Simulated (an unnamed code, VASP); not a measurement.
# Ni in VASP and in the unnamed code

Contents of INCAR:

```
PREC = Accurate
ENCUT = 520
EDIFF = 1E-6
ISMEAR = -1
SIGMA = 0.05
LREAL = False
LASPH = True
NELM = 150
ALGO = Normal
ISIF = 2
LWAVE = False
LCHARG = True
ISPIN = 2
MAGMOM = -0.533 -0.533
LORBIT = 11
LMAXMIX = 4
GGA = B5
ALDAX = 1.0
AGGAX = 1.0
AGGAC = 1.0
ALDAC = 0.0
LELF = True
LVHAR = True
NBANDS = 21
```

The input KPOINTS:

```
regular mesh
0
Gamma
  13 13 13
```

The input POSCAR:

```
Ni
1.0
    0.0000000000      2.3641476893      2.3641476893
    2.3641476893      0.0000000000      2.3641476893
    2.3641476893      2.3641476893      0.0000000000
Ni
2
Direct
    0.0000000000      0.0000000000      0.0000000000
    0.5000000000      0.5000000000      0.5000000000
```

Input for the unnamed code:

```yaml
crystal:
  lattice:
    - [0.0, 2.3641476893, 2.3641476893]
    - [2.3641476893, 0.0, 2.3641476893]
    - [2.3641476893, 2.3641476893, 0.0]
  atoms:
    - { symbol: Ni, position: [0.0, 0.0, 0.0], spin: -0.533 }
    - { symbol: Ni, position: [0.5, 0.5, 0.5], spin: -0.533 }
hamiltonian:
  xc: blyp
  pseudopotentials:
    kind: paw
    paw:
      Ni: "pseudopotentials/Ni.paw"
basis:
  ecutwfc: 420
  fft_grid_basis: typed
kpoints:
  mp_grid: { grid: [13, 13, 13], shift: [0, 0, 0] }
magnetization:
  spin_polarized: true
scf:
  occupations: { method: fermi_dirac, width: 0.05 }
  lower_state_search: "off"
output:
  stress: true
```

Alike in both runs: task single point; functional BLYP; k mesh 13 × 13 × 13; occupations fermi-dirac, width 0.05 eV; collinear spin.

|  | VASP | unnamed code |
| --- | --- | --- |
| version | VASP 6.6.1 | unnamed code |
| potentials or method | VASP PAW PBE potentials, release 64 (Ni) | plane waves (420 eV) with PAW, scalar-relativistic |
| plane-wave cutoff (eV) | 520 | 420 |
| valence electrons in the cell | 20 | 36 |

VASP gave:

| Quantity | Value |
| --- | --- |
| pressure (GPa) | 0.8 |
| net moment per atom (μB) | 0.52 |
| size of the moment on the site where the two differ most (μB) | 0.53 |

Question: What did the unnamed code give for the same quantities?

Answer: Pressure (GPa): 0.7; net moment per atom (μB): 0.53; size of the moment on the site where the two differ most (μB): 0.55.

VASP's potentials were made for PBE, not for BLYP. Site moments also hang on the region over which each program counts them. VASP's potentials hold 20 valence electrons a cell and the unnamed code's 36, so a difference there can come from the potentials and not from the codes.

Run times:

|  | VASP | unnamed code |
| --- | --- | --- |
| wall time | not given | 3.9 s |
| run on | 1 core | 2 threads |
| processor | Intel Xeon 8259CL | Arm Neoverse V2 |
| launch command | `mpirun -np 1 vasp_std > vasp.out` | not recorded |

Each time is that of a single run on a shared host, so it is rough. A run may also have computed things that aren't shown. The unnamed code was a development build.
